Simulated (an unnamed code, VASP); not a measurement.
# CoSi2: VASP beside the unnamed code

Contents of INCAR:

```
SYSTEM = CoSi2
PREC     = Accurate       ! precision mode
ENCUT    = 690            ! plane-wave cutoff, eV
EDIFF    = 1E-6           ! SCF threshold, eV
ISMEAR   = -5             ! smearing method
SIGMA    = 0.05           ! smearing width, eV
LREAL    = .False.        ! projectors in reciprocal space
LASPH    = .True.         ! aspherical terms in the spheres
NELM     = 200            ! most SCF steps
ALGO     = Normal         ! electronic algorithm
ISIF     = 2              ! what is computed and relaxed
LWAVE    = .False.        ! write WAVECAR
LCHARG   = .True.         ! write CHGCAR
ISPIN    = 2              ! spin polarisation
MAGMOM   = 4 0 0          ! initial moments
LORBIT   = 11             ! projections on sites
NUPDOWN  = 4.0            ! fixed moment
LMAXMIX  = 4              ! l up to which the mixer works
GGA      = B5             ! functional
ALDAX    = 1.0          
AGGAX    = 1.0          
AGGAC    = 1.0          
ALDAC    = 0.0          
IVDW     = 13             ! dispersion correction
VDW_S6   = 1.0          
VDW_S8   = 2.34076671   
VDW_A1   = 0.44488865   
VDW_A2   = 4.0933009    
LELF     = .True.         ! ELF
LVHAR    = .True.       
NBANDS   = 24             ! bands
GGA_COMPAT= .False.
```

KPOINTS

```
regular mesh
0
Gamma
  9 9 9
  0 0 0
```

File POSCAR:

```
CoSi2
1.0
    0.0000000000      2.6600263041      2.6600263041
    2.6600263041      0.0000000000      2.6600263041
    2.6600263041      2.6600263041      0.0000000000
Co Si
1 2
Direct
    0.0000000000      0.0000000000      0.0000000000
    0.7500000000      0.7500000000      0.7500000000
    0.2500000000      0.2500000000      0.2500000000
```

Contents of input.yaml:

```yaml
crystal:
  lattice:
    - [0.0, 2.6600263041, 2.6600263041]
    - [2.6600263041, 0.0, 2.6600263041]
    - [2.6600263041, 2.6600263041, 0.0]
  atoms:
    - { symbol: Co, position: [0.0, 0.0, 0.0], spin: 4.0 }
    - { symbol: Si, position: [0.75, 0.75, 0.75] }
    - { symbol: Si, position: [0.25, 0.25, 0.25] }
hamiltonian:
  xc: blyp
  pseudopotentials: { kind: paw }
  dispersion: d4
magnetization:
  spin_polarized: true
  initial_magnetization: 4.0
  spin_locking: { lock_magnetization: hard }
kpoints:
  mp_grid: { grid: [9, 9, 9] }
scf:
  occupations: { method: tetrahedron }
output:
  forces: true
  stress: true
  write_density: true
  write_potential: true
  elf: true
  volumetric_format: npy
```

Alike in both runs: task single point; functional BLYP; dispersion D4; k mesh 9 × 9 × 9; occupations tetrahedron; collinear spin; fixed moment 4 μB.

```csv
,VASP,unnamed code
version,VASP 6.6.1,unnamed code
potentials or method,"VASP PAW PBE potentials, release 64 (Co_sv, Si)",unnamed-code PAW
plane-wave cutoff (eV),690,420
valence electrons in the cell,25,25
```

|  | VASP | unnamed code | unnamed code less VASP |
| --- | --- | --- | --- |
| net moment per atom (μB) | 1.33 | 1.33 | 0.000 |
| size of the moment on the site where the two differ most (μB) | 2.07 | 2.12 | +0.050 |

VASP's potentials were made for PBE, not for BLYP. Site moments also hang on the region over which each program counts them.

Cost of the runs:

- unnamed code: 2.9 s of wall time on 2 threads of an Arm Neoverse V2, started by `dft run input.yaml --threads 2 --pin off --max-ram 5632MiB --backend cpu --events-out ev --progress --plain --runs-dir out`.

Each run was timed once on a host shared with other jobs, which can slow it. A run may also have computed things that aren't shown. The unnamed code was a development build.
